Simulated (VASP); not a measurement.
# CdTe2Pb3 (P-6) in VASP: single point with PBE

Aim: the single point of CdTe2Pb3 with PBE.

All numbers are computed with VASP 6.6.1; they aren't measurements. Logs are shortened: lines on timing, memory, paths and dates and some standing lists are left out, and cuts for length are marked.

**1. The cell of the first run**

The structure is hexagonal, space group P-6 (No. 174). The conventional cell has a = 6.799 Å, b = 6.799 Å, c = 5.730 Å, α = 90.00°, β = 90.00°, γ = 120.00°. Cd (site symmetry -6) has 6 Pb at 3.47 Å and 3 Te at 3.93 Å within 4.6 Å. Te (site symmetry -6) has 2 Te at 2.87 Å and 3 Cd at 3.93 Å within 4.0 Å. Te (site symmetry -6) has 2 Te at 2.87 Å and 6 Pb at 3.39 to 3.41 Å within 3.8 Å. Pb (site symmetry m) has 6 Te at 3.39 to 4.45 Å and 4 Pb at 3.39 to 3.40 Å and 2 Cd at 3.47 Å within 4.5 Å.

The cell was generated, and may not be a known phase.

**2. Single point, PBE**

Input file INCAR:

```
PREC = Accurate
ENCUT = 500
EDIFF = 1E-6
ISMEAR = 0
SIGMA = 0.2
LREAL = False
LASPH = True
NELM = 120
ALGO = Normal
ISIF = 2
LWAVE = False
LCHARG = True
GGA = PE
LELF = True
LVHAR = True
NBANDS = 42
GGA_COMPAT = False
```

Input file KPOINTS:

```
Automatic mesh
0
Gamma
  3 3 3
```

Input file POSCAR:

```
CdTe2Pb3
1.0
    6.7989327471     -0.0000000031      0.0000000000
   -3.3994663709      5.8880484792      0.0000000000
    0.0000000000      0.0000000000      5.7300960082
Cd Te Pb
1 2 3
Direct
    0.6666666667      0.3333333333      0.0000000000
    0.0000000000      0.0000000000      0.0000000000
    0.0000000000      0.0000000000      0.5000000000
    0.9995254323      0.4983111263      0.5000000000
    0.5016888737      0.5012143060      0.5000000000
    0.4987856940      0.0004745677      0.5000000000
```

Potentials or basis: VASP PAW PBE potentials, release 64 (Cd, Te, Pb_d).

Started as:

```bash
cat potpaw_PBE.64/Cd/POTCAR potpaw_PBE.64/Te/POTCAR potpaw_PBE.64/Pb_d/POTCAR > POTCAR
mpirun -np 1 vasp_std > vasp.out
```

OUTCAR:

```text
PREC = Accurate
   ENCUT = 500
   EDIFF = 1E-6
   ISMEAR = 0
   LREAL = False
   LASPH = True
   NELM = 120
   ISIF = 2
   GGA = PE

 ion  position               nearest neighbor table
   1  0.667  0.333  0.000-   4 3.47   4 3.47   6 3.47   6 3.47   5 3.47   5 3.47
   2  0.000  0.000  0.000-   3 2.87   3 2.87
   3  0.000  0.000  0.500-   2 2.87   2 2.87   6 3.39   5 3.39   4 3.39   6 3.41   5 3.41   4 3.41

   4  1.000  0.498  0.500-   3 3.39   5 3.39   6 3.39   5 3.40   6 3.40   3 3.41   1 3.47   1 3.47

   5  0.502  0.501  0.500-   3 3.39   4 3.39   6 3.39   4 3.40   6 3.40   3 3.41   1 3.47   1 3.47

   6  0.499  0.000  0.500-   3 3.39   4 3.39   5 3.39   4 3.40   5 3.40   3 3.41   1 3.47   1 3.47

  LATTYP: Found a hexagonal cell.
 ALAT       =     6.7989327471
 C/A-ratio  =     0.8427934532

  Lattice vectors:

 A1 = (   6.7989327471,  -0.0000000031,   0.0000000000)
 A2 = (  -3.3994663709,   5.8880484792,   0.0000000000)
 A3 = (   0.0000000000,   0.0000000000,   5.7300960082)

Analysis of symmetry for initial positions (statically):
=====================================================================
 Subroutine PRICEL returns:
 Original cell was already a primitive cell.

 Routine SETGRP: Setting up the symmetry group for a
 hexagonal supercell.

 Subroutine GETGRP returns: Found  6 space group operations
 (whereof  6 operations were pure point group operations)
 out of a pool of 24 trial point group operations.

The static configuration has the point symmetry C_3h.

Analysis of symmetry for dynamics (positions and initial velocities):
=====================================================================
 Subroutine PRICEL returns:
 Original cell was already a primitive cell.

 Routine SETGRP: Setting up the symmetry group for a
 hexagonal supercell.

 Subroutine GETGRP returns: Found  6 space group operations
 (whereof  6 operations were pure point group operations)
 out of a pool of 24 trial point group operations.

The dynamic configuration has the point symmetry C_3h.

 Subroutine INISYM returns: Found  6 space group operations
 (whereof  6 operations are pure point group operations),
 and found     1 'primitive' translations

----------------------------------------------------------------------------------------

                                     Primitive cell

  volume of cell :     229.3898

  direct lattice vectors                    reciprocal lattice vectors
     6.798932747 -0.000000003  0.000000000     0.147081908  0.084917779  0.000000000
    -3.399466371  5.888048479  0.000000000     0.000000000  0.169835558  0.000000000
     0.000000000  0.000000000  5.730096008     0.000000000  0.000000000  0.174517146

  length of vectors
     6.798932747  6.798932747  5.730096008     0.169835558  0.169835558  0.174517146

  position of ions in fractional coordinates (direct lattice)
     0.666666667  0.333333333  0.000000000
     0.000000000  0.000000000  0.000000000
     0.000000000  0.000000000  0.500000000
     0.999525432  0.498311126  0.500000000
     0.501688874  0.501214306  0.500000000
     0.498785694  0.000474568  0.500000000

  ion indices of the primitive-cell ions
   primitive index   ion index
                 1           1
                 2           2
                 3           3
                 4           4
                 5           5
                 6           6

----------------------------------------------------------------------------------------

 KPOINTS: Automatic mesh

Automatic generation of k-mesh.
 Grid dimensions read from file:
 generate k-points for:    3    3    3

 Generating k-lattice:

  Cartesian coordinates                     Fractional coordinates (reciprocal lattice)
     0.049027303  0.028305926  0.000000000     0.333333333 -0.000000000  0.000000000
     0.000000000  0.056611853  0.000000000     0.000000000  0.333333333  0.000000000
     0.000000000  0.000000000  0.058172382     0.000000000  0.000000000  0.333333333

  Length of vectors
     0.056611853  0.056611853  0.058172382

  Shift w.r.t. Gamma in fractional coordinates (k-lattice)
     0.000000000  0.000000000  0.000000000

 Subroutine IBZKPT returns following result:
 ===========================================

 Found      6 irreducible k-points:

 Following reciprocal coordinates:
            Coordinates               Weight
  0.000000  0.000000  0.000000      1.000000
  0.333333  0.000000  0.000000      6.000000
  0.333333  0.333333  0.000000      2.000000
  0.000000  0.000000  0.333333      2.000000
  0.333333  0.000000  0.333333     12.000000
  0.333333  0.333333  0.333333      4.000000
   k-points           NKPTS =      6   k-points in BZ     NKDIM =      6   number of bands    NBANDS=     42
   number of dos      NEDOS =    301   number of ions     NIONS =      6
   total plane-waves  NPLWV = 105000
   dimension x,y,z NGX =    50 NGY =   50 NGZ =   42
   dimension x,y,z NGXF=   100 NGYF=  100 NGZF=   84
   ions per type =               1   2   3
   NGX,Y,Z   is equivalent  to a cutoff of  12.23, 12.23, 12.19 a.u.
   NGXF,Y,Z  is equivalent  to a cutoff of  24.45, 24.45, 24.37 a.u.
 SYSTEM =  unknown system
   PREC   = accura    normal or accurate (medium, high low for compatibility)
   ISTART =      0    job   : 0-new  1-cont  2-samecut
   ICHARG =      2    charge: 1-file 2-atom 10-const
   ISPIN  =      1    spin polarized calculation?
   LNONCOLLINEAR =      F non collinear calculations
   LSORBIT =      F    spin-orbit coupling
   LASPH  =      T    aspherical Exc in radial PAW
   ENCUT  =  500.0 eV  36.75 Ry    6.06 a.u.  12.40 12.40 10.45*2*pi/ulx,y,z
   NELM   =    120;   NELMIN=  2; NELMDL= -5     # of ELM steps
   EDIFF  = 0.1E-05   stopping-criterion for ELM
   LREAL  =      F    real-space projection
   EDIFFG = 0.1E-04   stopping-criterion for IOM
   NSW    =      0    number of steps for IOM
   IBRION =     -1    ionic relax: 0-MD 1-quasi-New 2-CG
   NFREE  =      0    steps in history (QN), initial steepest desc. (CG)
   ISIF   =      2    stress and relaxation
   ISYM   =      2    0-nonsym 1-usesym 2-fastsym
   POTIM  = 0.5000    time-step for ionic-motion
   TEBEG  =    0.0;   TEEND  =   0.0 temperature during run
   PSTRESS=    0.0 pullay stress
   NELECT =      66.0000    total number of electrons
   NUPDOWN=      -1.0000    fix difference up-down
   EMIN   =  10.00;   EMAX   =-10.00  energy-range for DOS
   EFERMI =   0.00;   METHOD = LEGACY
   ISMEAR =     0;   SIGMA  =   0.20  broadening in eV -4-tet -1-fermi 0-gaus
   EFERMI_NEDOS =   21; number of points for ismear=-14 and -15
   IALGO  =     38    algorithm
   IMIX   =      4    mixing-type and parameters
     AMIX     =   0.40;   BMIX     =  1.00
     AMIX_MAG =   1.60;   BMIX_MAG =  1.00
  volume/ion in A,a.u.               =      38.23       258.00
  Fermi-wavevector in a.u.,A,eV,Ry     =   1.080765  2.042351 15.892340  1.168054
  Thomas-Fermi vector in A             =   2.216765
   LORBIT       =      0    0 simple, 1 ext, 2 COOP (PROOUT), +10 PAW based schemes
   GGA     = PE    functional components
   LHFCALC =     F    Hartree Fock is set to
   AEXX    =    0.0000 exact exchange contribution
   IVDW    =     0    specifies the selected vdW correction
   LEPSILON=     F    determine dielectric tensor
   LRPA    =     F    only Hartree local field effects (RPA)
 non-spin polarized calculation
 Gauss-broadening in eV      SIGMA  =   0.20
  energy-cutoff  :      500.00
  volume of cell :      229.39
 maximum number of plane-waves:      5847
 NGX is ok and might be reduce to    50

 number of electron      65.9999979 magnetization

 Free energy of the ion-electron system (eV)
  ---------------------------------------------------
  ext. energy  EPLUGINS =         0.00000000
  ---------------------------------------------------
  free energy    TOTEN  =       -16.30791051 eV

  energy without entropy =      -16.21368154  energy(sigma->0) =      -16.26079602

 E-fermi :   4.1994     XC(G=0):  -8.6134

 val. band max:        4.1391301044   @ k =   0.3333   0.3333   0.0000
 cond. band min:       4.3053467559   @ k =   0.3333   0.3333   0.0000
 fundamental gap:      0.1662166514
 Fermi energy:         4.1993977771

 k-point     1 :       0.0000    0.0000    0.0000
  band No.  band energies     occupation
      1     -13.2179      2.00000
      2     -13.2148      2.00000
      3     -13.2148      2.00000
      4     -13.1642      2.00000
      5     -13.1115      2.00000
      6     -13.1115      2.00000
[... 34 lines left out ...]
     41       8.0302      0.00000
     42       8.1222      0.00000

 k-point     2 :       0.3333    0.0000    0.0000
  band No.  band energies     occupation
      1     -13.2070      2.00000
      2     -13.1583      2.00000
      3     -13.1343      2.00000
      4     -13.1210      2.00000
      5     -13.1106      2.00000
      6     -13.0946      2.00000
[... 34 lines left out ...]
     41       8.2009      0.00000
     42       8.8815      0.00000

 k-point     3 :       0.3333    0.3333    0.0000
  band No.  band energies     occupation
      1     -13.1612      2.00000
      2     -13.1235      2.00000
      3     -13.1223      2.00000
      4     -13.1030      2.00000
      5     -13.0875      2.00000
      6     -13.0842      2.00000
[... 34 lines left out ...]
     41       7.9642      0.00000
     42       7.9731      0.00000

 k-point     4 :       0.0000    0.0000    0.3333
  band No.  band energies     occupation
      1     -13.2173      2.00000
      2     -13.2147      2.00000
      3     -13.2147      2.00000
      4     -13.1630      2.00000
      5     -13.1118      2.00000
      6     -13.1118      2.00000
[... 34 lines left out ...]
     41       9.4062      0.00000
     42       9.4063      0.00000

 k-point     5 :       0.3333    0.0000    0.3333
  band No.  band energies     occupation
      1     -13.2068      2.00000
      2     -13.1577      2.00000
      3     -13.1341      2.00000
      4     -13.1202      2.00000
      5     -13.1110      2.00000
      6     -13.0948      2.00000
[... 34 lines left out ...]
     41       8.3689      0.00000
     42       8.8964      0.00000

 k-point     6 :       0.3333    0.3333    0.3333
  band No.  band energies     occupation
      1     -13.1612      2.00000
      2     -13.1226      2.00000
      3     -13.1219      2.00000
      4     -13.1035      2.00000
      5     -13.0873      2.00000
      6     -13.0841      2.00000
[... 34 lines left out ...]
     41       7.4553      0.00000
     42       8.4619      0.00000

------------------------ aborting loop because EDIFF is reached ----------------------------------------

  FORCE on cell =-STRESS in cart. coord.  units (eV):
  Direction    XX          YY          ZZ          XY          YZ          ZX
  --------------------------------------------------------------------------------------
  -------------------------------------------------------------------------------------
  Total        0.0942660      0.0942660      0.0048153      0.0000000     -0.0000000      0.0000000
  in kB        0.6584026      0.6584026      0.0336329      0.0000002     -0.0000000      0.0000000
  external PRESSURE =       0.4501460 kB  Pullay stress =       0.0000000 kB

 VOLUME and BASIS-vectors are now :
 -----------------------------------------------------------------------------
  energy-cutoff  :      500.00
  volume of cell :      229.39
      direct lattice vectors                 reciprocal lattice vectors
     6.798932747 -0.000000003  0.000000000     0.147081908  0.084917779  0.000000000
    -3.399466371  5.888048479  0.000000000     0.000000000  0.169835558  0.000000000
     0.000000000  0.000000000  5.730096008     0.000000000  0.000000000  0.174517146

 POSITION                                       TOTAL-FORCE (eV/Angst)
 -----------------------------------------------------------------------------------
      3.39947      1.96268      0.00000        -0.000000      0.000000      0.000000
      0.00000      0.00000      0.00000        -0.000000      0.000000      0.000000
      0.00000      0.00000      2.86505        -0.000000      0.000000      0.000000
      5.10171      2.93408      2.86505         0.012184      0.015672      0.000000
      1.70709      2.95117      2.86505        -0.019664      0.002715      0.000000
      3.38960      0.00279      2.86505         0.007481     -0.018388     -0.000000
 -----------------------------------------------------------------------------------
    total drift:                               -0.000002     -0.000003      0.000001

  FREE ENERGIE OF THE ION-ELECTRON SYSTEM (eV)
  ---------------------------------------------------
  free  energy   TOTEN  =       -16.3079105147 eV

  energy  without entropy=      -16.2136815352  energy(sigma->0) =      -16.26079602
```

It used 67 s of CPU time on 1 thread of Intel Xeon 8481C, with other jobs on the host.

What came out:

```
Free energy            : -16.3079 eV
Pressure               : 0.0 GPa
Largest force          : 0.020 eV/Å
Band gap on the k mesh : zero (bands 33 and 34 overlap by 0.32 eV)
```

Forces in eV/Å, atoms in the order of the input:
```
Cd   0.000  0.000  0.000
Te   0.000  0.000  0.000
Te   0.000  0.000  0.000
Pb   0.012  0.016  0.000
Pb  -0.020  0.003  0.000
Pb   0.007 -0.018  0.000
```

Levels at points of the mesh, in eV from the Fermi level:
```tsv
k point	band 31	band 32	band 33	band 34	band 35	band 36
(0.00, 0.00, 0.00)	-0.98	-0.98	-0.92	1.47	1.47	1.80
```

Caveat: the k points lie up to 0.37 Å⁻¹ apart; semilocal functionals underestimate gaps, and a narrow one can read as zero; spin-orbit coupling is left out, which moves the levels of the heavy elements.

The gap in the log of VASP goes by the Fermi energy; the results here count the filled bands.